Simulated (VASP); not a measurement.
A run of VASP 6.6.1:

Contents of INCAR:

```
  PREC = Accurate
  ENCUT = 750
  EDIFF = 1E-6
  ISMEAR = 1
  SIGMA = 0.1
  LREAL = F
  LASPH = T
  NELM = 120
  ALGO = Normal
  ISIF = 2
  LWAVE = F
  LCHARG = F
  GGA = PE
  NBANDS = 8
  GGA_COMPAT = F
```

File KPOINTS:

```
Automatic mesh
0
Gamma
  20 20 20
```

Contents of POSCAR:

```
Li
1.0
    2.7326704405      0.0000000000      0.0000000000
    0.0000000000      2.7326704405      0.0000000000
    0.0000000000      0.0000000000      2.7326704405
Li
1
Direct
    0.5000000000      0.5000000000      0.5000000000
```

Potentials or basis: VASP PAW PBE potentials, release 64 (Li_sv).

Run with:

```sh
$ cat potpaw_PBE.64/Li_sv/POTCAR > POTCAR
$ mpirun -np 1 vasp_std > vasp.out
```

Hardware: 1 thread of Intel(R) Xeon(R) Processor (Emerald Rapids), on a shared host.

Q: Estimate the wall time of this run.

A: Wall time 24 s on 1 thread of Intel(R) Xeon(R) Processor (Emerald Rapids), on a shared host, peak memory 0.17 GiB. Counts: scf iterations 9, k points 286.
